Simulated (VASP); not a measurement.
# Ga4AsP3 (P-4m2) in VASP: a series of runs

Ga4AsP3 is run at these levels: r2SCAN; tasks: single point, relaxation of cell and atoms.

Program: VASP 6.6.1. These are calculated values, not measurements. Logs are shortened: lines on timing, memory, paths and dates and some standing lists are left out, and cuts for length are marked.

## Step 1: The cell of the first run

It takes space group P-4m2 (No. 115, tetragonal). The conventional cell has a = 3.894 Å, b = 3.894 Å, c = 10.999 Å, α = 90.00°, β = 90.00°, γ = 90.00°. Within 3.1 Å of P (site symmetry 2mm) lie 4 Ga at 2.37 Å. Within 3.1 Å of P (site symmetry -4m2) lie 4 Ga at 2.37 Å. Ga (site symmetry 2mm) has 4 P at 2.37 Å within 3.1 Å. Ga (site symmetry 2mm) has 2 P at 2.37 Å and 2 As at 2.43 Å within 3.1 Å. Within 3.2 Å of As (site symmetry -4m2) lie 4 Ga at 2.43 Å.

## Step 2: Single point, r2SCAN

The input, POSCAR:

```
Ga4AsP3
1.0
    3.8939028371      0.0000000000      0.0000000000
    0.0000000000      3.8939028371      0.0000000000
    0.0000000000      0.0000000000     10.9986681304
P Ga As
3 4 1
Direct
    0.0000000000      0.0000000000      0.2457075641
    0.5000000000      0.5000000000      0.0000000000
    0.0000000000      0.0000000000      0.7542924359
    0.0000000000      0.5000000000      0.1227669783
    0.5000000000      0.0000000000      0.8772330217
    0.0000000000      0.5000000000      0.6315730430
    0.5000000000      0.0000000000      0.3684269570
    0.5000000000      0.5000000000      0.5000000000
```

The input, INCAR.step1:

```
ALGO = Normal
EDIFF = 1E-4
ENCUT = 520
GGA = PE
ISMEAR = 0
LASPH = True
LCHARG = False
LREAL = False
LWAVE = True
NBANDS = 46
NELM = 80
PREC = Accurate
SIGMA = 0.01
```

The input, INCAR.step2:

```
ALGO = Normal
EDIFF = 1E-6
ENCUT = 520
ISIF = 2
ISMEAR = 0
ISTART = 1
LASPH = True
LCHARG = False
LMIXTAU = True
LREAL = False
LWAVE = False
METAGGA = R2SCAN
NBANDS = 46
NELM = 80
PREC = Accurate
SIGMA = 0.01
```

The input, KPOINTS:

```
k-points
0
Gamma
  6 6 2
```

Potentials or basis: VASP PAW PBE potentials, release 64 (P, Ga_d, As).

Run with:

```sh
cat potpaw_PBE.64/P/POTCAR potpaw_PBE.64/Ga_d/POTCAR potpaw_PBE.64/As/POTCAR > POTCAR
cp INCAR.step1 INCAR
mpirun -np 1 vasp_std > vasp.out
cp INCAR.step2 INCAR
mpirun -np 1 vasp_std > vasp.out
```

OUTCAR:

```text
EDIFF = 1E-6
   ENCUT = 520
   ISIF = 2
   ISMEAR = 0
   ISTART = 1
   LASPH = True
   LREAL = False
   METAGGA = R2SCAN
   NELM = 80
   PREC = Accurate

 ion  position               nearest neighbor table
   1  0.000  0.000  0.246-   7 2.37   7 2.37   4 2.37   4 2.37
   2  0.500  0.500  0.000-   4 2.37   5 2.37   5 2.37   4 2.37
   3  0.000  0.000  0.754-   6 2.37   6 2.37   5 2.37   5 2.37
   4  0.000  0.500  0.123-   2 2.37   2 2.37   1 2.37   1 2.37
   5  0.500  0.000  0.877-   2 2.37   2 2.37   3 2.37   3 2.37
   6  0.000  0.500  0.632-   3 2.37   3 2.37   8 2.43   8 2.43
   7  0.500  0.000  0.368-   1 2.37   1 2.37   8 2.43   8 2.43
   8  0.500  0.500  0.500-   6 2.43   7 2.43   7 2.43   6 2.43

  LATTYP: Found a simple tetragonal cell.
 ALAT       =     3.8939028371
 C/A-ratio  =     2.8245872048

  Lattice vectors:

 A1 = (   3.8939028371,   0.0000000000,   0.0000000000)
 A2 = (   0.0000000000,   3.8939028371,   0.0000000000)
 A3 = (   0.0000000000,   0.0000000000,  10.9986681304)

Analysis of symmetry for initial positions (statically):
=====================================================================
 Subroutine PRICEL returns:
 Original cell was already a primitive cell.

 Routine SETGRP: Setting up the symmetry group for a
 simple tetragonal supercell.

 Subroutine GETGRP returns: Found  8 space group operations
 (whereof  8 operations were pure point group operations)
 out of a pool of 16 trial point group operations.

The static configuration has the point symmetry D_2d.

Analysis of symmetry for dynamics (positions and initial velocities):
=====================================================================
 Subroutine PRICEL returns:
 Original cell was already a primitive cell.

 Routine SETGRP: Setting up the symmetry group for a
 simple tetragonal supercell.

 Subroutine GETGRP returns: Found  8 space group operations
 (whereof  8 operations were pure point group operations)
 out of a pool of 16 trial point group operations.

The dynamic configuration has the point symmetry D_2d.

 Subroutine INISYM returns: Found  8 space group operations
 (whereof  8 operations are pure point group operations),
 and found     1 'primitive' translations

[... 101 lines left out ...]
   EDIFF  = 0.1E-05   stopping-criterion for ELM
   LREAL  =      F    real-space projection
   EDIFFG = 0.1E-04   stopping-criterion for IOM
   NSW    =      0    number of steps for IOM
   IBRION =     -1    ionic relax: 0-MD 1-quasi-New 2-CG
   NFREE  =      0    steps in history (QN), initial steepest desc. (CG)
   ISIF   =      2    stress and relaxation
   ISYM   =      2    0-nonsym 1-usesym 2-fastsym
   POTIM  = 0.5000    time-step for ionic-motion
   TEBEG  =    0.0;   TEEND  =   0.0 temperature during run
   PSTRESS=    0.0 pullay stress
   NELECT =      72.0000    total number of electrons
   NUPDOWN=      -1.0000    fix difference up-down
   EMIN   =  10.00;   EMAX   =-10.00  energy-range for DOS
   EFERMI =   0.00;   METHOD = LEGACY
   ISMEAR =     0;   SIGMA  =   0.01  broadening in eV -4-tet -1-fermi 0-gaus
   EFERMI_NEDOS =   21; number of points for ismear=-14 and -15
   IALGO  =     38    algorithm
   IMIX   =      4    mixing-type and parameters
     AMIX     =   0.40;   BMIX     =  1.00
     AMIX_MAG =   1.60;   BMIX_MAG =  1.00
  volume/ion in A,a.u.               =      20.85       140.67
  Fermi-wavevector in a.u.,A,eV,Ry     =   1.237321  2.338197 20.830004  1.530962
  Thomas-Fermi vector in A             =   2.371893
   LORBIT       =      0    0 simple, 1 ext, 2 COOP (PROOUT), +10 PAW based schemes
   METAGGA = R2SCAN    functional components
   LHFCALC =     F    Hartree Fock is set to
   AEXX    =    0.0000 exact exchange contribution
   IVDW    =     0    specifies the selected vdW correction
   LEPSILON=     F    determine dielectric tensor
   LRPA    =     F    only Hartree local field effects (RPA)
 non-spin polarized calculation
 Gauss-broadening in eV      SIGMA  =   0.01
  energy-cutoff  :      520.00
  volume of cell :      166.77
 maximum number of plane-waves:      4524
 NGX is ok and might be reduce to    30
   NGX = 15   NGY = 15   NGZ = 41

 number of electron      71.9999970 magnetization

 Free energy of the ion-electron system (eV)
  ---------------------------------------------------
  ext. energy  EPLUGINS =         0.00000000
  ---------------------------------------------------
  free energy    TOTEN  =       -91.38298706 eV

  energy without entropy =      -91.38298706  energy(sigma->0) =      -91.38298706

 E-fermi :   4.3756     XC(G=0): -10.4665

 val. band max:        4.2702205662   @ k =   0.0000   0.0000   0.0000
 cond. band min:       5.9833475231   @ k =   0.5000   0.5000   0.0000
 fundamental gap:      1.7131269570
 Fermi energy:         4.3756487957

 k-point     1 :       0.0000    0.0000    0.0000
  band No.  band energies     occupation
      1     -10.9471      2.00000
      2     -10.8928      2.00000
      3     -10.8828      2.00000
      4     -10.8256      2.00000
      5     -10.8256      2.00000
      6     -10.8120      2.00000
[... 969 lines left out ...]
     45      13.1138      0.00000
     46      13.2666      0.00000

------------------------ aborting loop because EDIFF is reached ----------------------------------------

  FORCE on cell =-STRESS in cart. coord.  units (eV):
  Direction    XX          YY          ZZ          XY          YZ          ZX
  --------------------------------------------------------------------------------------
  -------------------------------------------------------------------------------------
  Total        0.0364088      0.0364088      0.0082381      0.0000000      0.0000000      0.0000000
  in kB        0.3497898      0.3497898      0.0791459      0.0000000      0.0000000      0.0000000
  external PRESSURE =       0.2595752 kB  Pullay stress =       0.0000000 kB

 VOLUME and BASIS-vectors are now :
 -----------------------------------------------------------------------------
  energy-cutoff  :      520.00
  volume of cell :      166.77
      direct lattice vectors                 reciprocal lattice vectors
     3.893902837  0.000000000  0.000000000     0.256811750  0.000000000  0.000000000
     0.000000000  3.893902837  0.000000000     0.000000000  0.256811750  0.000000000
     0.000000000  0.000000000 10.998668130     0.000000000  0.000000000  0.090920099

 POSITION                                       TOTAL-FORCE (eV/Angst)
 -----------------------------------------------------------------------------------
      0.00000      0.00000      2.70246        -0.000000      0.000000     -0.002773
      1.94695      1.94695      0.00000        -0.000000      0.000000      0.000000
      0.00000      0.00000      8.29621        -0.000000      0.000000      0.002773
      0.00000      1.94695      1.35027        -0.000000      0.000000      0.002573
      1.94695      0.00000      9.64839         0.000000      0.000000     -0.002573
      0.00000      1.94695      6.94646        -0.000000      0.000000      0.007191
      1.94695      0.00000      4.05221        -0.000000      0.000000     -0.007191
      1.94695      1.94695      5.49933        -0.000000     -0.000000      0.000000
 -----------------------------------------------------------------------------------
    total drift:                                0.000000      0.000000      0.000000

  FREE ENERGIE OF THE ION-ELECTRON SYSTEM (eV)
  ---------------------------------------------------
  free  energy   TOTEN  =       -91.3829870636 eV

  energy  without entropy=      -91.3829870636  energy(sigma->0) =      -91.38298706
```

OSZICAR.step1:

```text
N       E                     dE             d eps       ncg     rms          rms(c)
DAV:   1     0.655436117534E+03    0.65544E+03   -0.32660E+04  1948   0.230E+03
DAV:   2     0.727080911444E+02   -0.58273E+03   -0.56036E+03  1942   0.614E+02
DAV:   3    -0.296675089417E+02   -0.10238E+03   -0.99414E+02  2132   0.176E+02
DAV:   4    -0.363045591565E+02   -0.66371E+01   -0.65934E+01  2308   0.441E+01
DAV:   5    -0.364980866955E+02   -0.19353E+00   -0.19321E+00  2488   0.762E+00    0.800E+00
DAV:   6    -0.356176878608E+02    0.88040E+00   -0.16807E+00  2646   0.138E+01    0.480E+00
DAV:   7    -0.355358589130E+02    0.81829E-01   -0.91906E-01  2208   0.411E+00    0.166E+00
DAV:   8    -0.355352187840E+02    0.64013E-03   -0.17226E-01  2404   0.514E+00    0.229E-01
DAV:   9    -0.355347613876E+02    0.45740E-03   -0.20672E-02  2400   0.275E+00    0.987E-02
DAV:  10    -0.355352471361E+02   -0.48575E-03   -0.42889E-03  2520   0.810E-01    0.619E-02
DAV:  11    -0.355355790773E+02   -0.33194E-03   -0.11138E-03  2174   0.305E-01    0.234E-02
DAV:  12    -0.355356557442E+02   -0.76667E-04   -0.14425E-04  1414   0.838E-02
   1 F= -.35535656E+02 E0= -.35535656E+02  d E =-.101972E-41
```

Run time: 4.1 min. Hardware: 1 thread of Intel Xeon 6975P-C (Granite Rapids), shared host; peak memory 0.37 GiB.

Results:

| Property | Result |
| --- | --- |
| Free energy | -91.3830 eV |
| Pressure | 0.0 GPa |
| Largest force | 0.007 eV/Å |
| Band gap on the k mesh | 1.71 eV (least direct gap 1.81 eV) |

Forces on the atoms (eV/Å):
```
P    0.000  0.000 -0.003
P    0.000  0.000  0.000
P    0.000  0.000  0.003
Ga   0.000  0.000  0.003
Ga   0.000  0.000 -0.003
Ga   0.000  0.000  0.007
Ga   0.000  0.000 -0.007
As   0.000  0.000  0.000
```

Caveat: the PAW data sets were made with another functional, which shifts forces and pressure a little. A k mesh can miss the band edges.

## Step 3: Relaxation of cell and atoms, r2SCAN

This run uses another cell than the first one, of 21.54 Å³/atom.

The input, POSCAR:

```
Ga4AsP3
1.0
    3.9368756754      0.0000000000      0.0000000000
    0.0000000000      3.9368756754      0.0000000000
    0.0000000000      0.0000000000     11.1157761404
P Ga As
3 4 1
Direct
    0.0000000000      0.0000000000      0.2453467237
    0.5000000000      0.5000000000      0.0000000000
    0.0000000000      0.0000000000      0.7546532763
    0.0000000000      0.5000000000      0.1225756548
    0.5000000000      0.0000000000      0.8774243452
    0.0000000000      0.5000000000      0.6320221433
    0.5000000000      0.0000000000      0.3679778567
    0.5000000000      0.5000000000      0.5000000000
```

The input, INCAR.step1:

```
  PREC = Accurate
  ENCUT = 600
  ISMEAR = -1
  SIGMA = 0.02
  LREAL = False
  LASPH = True
  NELM = 60
  GGA = PE
  ALGO = Normal
  EDIFF = 1E-4
  LWAVE = True
  LCHARG = False
```

The input, INCAR.step2:

```
  PREC = Accurate
  ENCUT = 600
  EDIFF = 1E-6
  ISMEAR = -1
  SIGMA = 0.02
  LREAL = False
  LASPH = True
  NELM = 60
  ALGO = Normal
  ISIF = 3
  LWAVE = False
  LCHARG = False
  METAGGA = R2SCAN
  LMIXTAU = True
  IBRION = 2
  NSW = 80
  EDIFFG = -0.005
  ISTART = 1
```

The input, KPOINTS:

```
Automatic mesh
0
Gamma
  6 6 2
```

Potentials or basis: VASP PAW PBE potentials, release 64 (P, Ga_d, As).

Run with:

```sh
cat potpaw_PBE.64/P/POTCAR potpaw_PBE.64/Ga_d/POTCAR potpaw_PBE.64/As/POTCAR > POTCAR
cp INCAR.step1 INCAR
mpirun -np 1 vasp_std > vasp.out
cp INCAR.step2 INCAR
mpirun -np 1 vasp_std > vasp.out
```

It took 84 min on 1 thread of Oxide Virtual Turin-like, shared host; peak memory 0.4 GiB.

It converged, with:

```
Free energy                           : -91.3885 eV
Relaxed volume                        : 20.84 Å³/atom
Relaxed cell                          : a = 3.893 Å, b = 3.893 Å, c = 10.999 Å, α = 90.00°, β = 90.00°, γ = 90.00°
Space group after relaxing (to 0.1 Å) : P-4m2 (No. 115)
Energy gained by relaxing             : 6.0 meV/atom
Ionic steps                           : 10
Pressure after relaxing               : 0.0 GPa
Largest force after relaxing          : 0.004 eV/Å
Band gap on the k mesh                : 1.71 eV (least direct gap 1.80 eV)
```

Forces in eV/Å, atoms in the order of the input:
```
P    0.000  0.000 -0.004
P    0.000  0.000  0.000
P    0.000  0.000  0.004
Ga   0.000  0.000  0.004
Ga   0.000  0.000 -0.004
Ga   0.000  0.000 -0.002
Ga   0.000  0.000  0.002
As   0.000  0.000  0.000
```

Step by step:
| step | energy change (eV) | largest force (eV/Å) | pressure (GPa) | volume (Å³) |
| --- | --- | --- | --- | --- |
| 1 | 0.0000 | 0.0414 | -2.59 | 172.28 |
| 2 | -0.0341 | 0.0211 | 1.56 | 163.76 |
| 3 | -0.0477 | 0.0148 | 0.00 | 166.61 |
| 4 | -0.0477 | 0.0075 | 0.04 | 166.61 |
| 5 | -0.0477 | 0.0105 | 0.04 | 166.61 |
| 6 | -0.0477 | 0.0095 | 0.01 | 166.65 |
| 7 | -0.0477 | 0.0083 | 0.01 | 166.67 |
| 8 | -0.0477 | 0.0087 | -0.02 | 166.71 |
| 9 | -0.0477 | 0.0098 | 0.01 | 166.68 |
| 10 | -0.0478 | 0.0044 | -0.01 | 166.68 |

Final structure:
```
P Ga As
1.0
     3.89291    0.00000    0.00000
     0.00000    3.89291    0.00000
     0.00000    0.00000   10.99881
P Ga As
3 4 1
Direct
  0.00000 0.00000 0.24555
  0.50000 0.50000 0.00000
  0.00000 0.00000 0.75445
  0.00000 0.50000 0.12263
  0.50000 0.00000 0.87737
  0.00000 0.50000 0.63180
  0.50000 0.00000 0.36820
  0.50000 0.50000 0.50000
```

Levels at points of the mesh, in eV from the valence-band top:
| k point | band 32 | band 33 | band 34 | band 35 | band 36 | band 37 | band 38 | band 39 | band 40 | band 41 |
| --- | --- | --- | --- | --- | --- | --- | --- | --- | --- | --- |
| (0.00, 0.00, 0.00) | -1.64 | -1.64 | -0.04 | 0.00 | 0.00 | 1.80 | 1.92 | 1.95 | 2.29 | 2.54 |
| (0.50, 0.00, 0.00) | -1.43 | -1.37 | -1.21 | -1.19 | -0.77 | 1.80 | 1.83 | 3.24 | 3.48 | 4.89 |
| (0.50, 0.50, 0.00) | -3.54 | -2.88 | -2.81 | -2.81 | -2.74 | 1.71 | 1.98 | 2.04 | 2.04 | 4.99 |
| (0.00, 0.00, 0.50) | -1.59 | -0.84 | -0.84 | -0.53 | -0.53 | 1.75 | 1.82 | 2.68 | 2.76 | 3.00 |
| (0.50, 0.00, 0.50) | -2.34 | -1.42 | -1.42 | -1.40 | -0.77 | 2.74 | 2.77 | 2.80 | 2.97 | 4.80 |
| (0.50, 0.50, 0.50) | -3.29 | -3.24 | -3.24 | -3.20 | -3.08 | 2.79 | 2.96 | 3.01 | 3.17 | 3.17 |

Caveat: the PAW data sets were made with another functional, which shifts forces and pressure a little. A k mesh can miss the band edges.
